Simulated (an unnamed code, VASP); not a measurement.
## Two plane-wave programs on InAs

Contents of INCAR:

```
SYSTEM = InAs
ALGO = Normal ; DIPOL = 0.5 0.5 0.398
EDIFF = 1E-6 ; ENCUT = 400
GGA = PE ; GGA_COMPAT = .FALSE.
IDIPOL = 3 ; ISIF = 2
ISMEAR = 0 ; IVDW = 12
LASPH = .TRUE. ; LCHARG = .TRUE.
LDIPOL = .TRUE. ; LELF = .TRUE.
LREAL = .FALSE. ; LVACPOTAV = .TRUE.
LVHAR = .TRUE. ; LWAVE = .FALSE.
NBANDS = 26 ; NELM = 120
NELMDL = -8 ; PREC = Accurate
SIGMA = 0.05
```

The input KPOINTS:

```
k-points
0
G
  6 6 1
  0 0 0
```

File POSCAR:

```
InAs
1.0
    4.3353559979      0.0000000000      0.0000000000
   -2.1676779990      3.7545284287      0.0000000000
    0.0000000000      0.0000000000     18.8390615430
In As
2 2
Direct
    0.3333333333      0.6666666667      0.2744048986
    0.2222222222      0.7777777778      0.5562411651
    0.6666666667      0.3333333333      0.2388654015
    0.5555555556      0.4444444444      0.5207016681
```

Input for the unnamed code:

```yaml
crystal:
  lattice:
    - [4.3353559979, 0.0, 0.0]
    - [-2.167677999, 3.7545284287, 0.0]
    - [0.0, 0.0, 18.839061543]
  atoms:
    - { symbol: In, position: [0.3333333333, 0.6666666667, 0.2744048986] }
    - { symbol: As, position: [0.6666666667, 0.3333333333, 0.2388654015] }
    - { symbol: In, position: [0.2222222222, 0.7777777778, 0.5562411651] }
    - { symbol: As, position: [0.5555555556, 0.4444444444, 0.5207016681] }
basis:
  ecutwfc: 420
kpoints:
  mp_grid: { grid: [6, 6, 1] }
hamiltonian:
  xc: pbe
  pseudopotentials: { kind: paw, paw: { folder: soft_1 } }
  dispersion: d3bj
scf:
  occupations: { method: gaussian, width: 0.05 }
output:
  forces: true
  eigenvalues: true
efield:
  axis: 3
  dipole_correction: true
  ramp_width: 0.04
```

Alike in both runs: task single point; functional PBE; dispersion D3(BJ); k mesh 6 × 6 × 1; occupations gaussian, width 0.05 eV; no spin polarisation.

|  | VASP | unnamed code |
| --- | --- | --- |
| version | VASP 6.6.1 | unnamed code |
| potentials or method | VASP PAW PBE potentials, release 64 (In_d, As), cutoff 400 eV | scalar-relativistic, plane waves, PAW |
| valence electrons in the cell | 36 | 56 |

```csv
,VASP,unnamed code,unnamed code less VASP
gap on the k mesh at the Fermi level (eV),0.09,0.09,+0.001
least direct gap on the mesh (eV),0.09,0.09,+0.001
rms of the force components (eV/Å),0.034,0.033,-0.0009
```

VASP's potentials hold 36 valence electrons a cell and the unnamed code's 56, so a difference there can come from the potentials and not from the codes.

Time and hardware:

|  | unnamed code | VASP |
| --- | --- | --- |
| wall time | 12 s | not given |
| run on | 1 thread | 1 core |
| processor | Intel Xeon Platinum 8488C (Sapphire Rapids) | Intel Xeon Platinum 8488C (Sapphire Rapids) |
| launch command | `dft run input.yaml --threads 1 --pin off --max-ram 3072MiB --backend cpu --events-out ev --progress --plain --runs-dir out` | `mpirun -np 1 vasp_std > vasp.out` |

Each run was timed once on a shared host, so it is rough. A run may also have computed things that aren't shown. The unnamed code was a development build. These times show the scale of the cost.
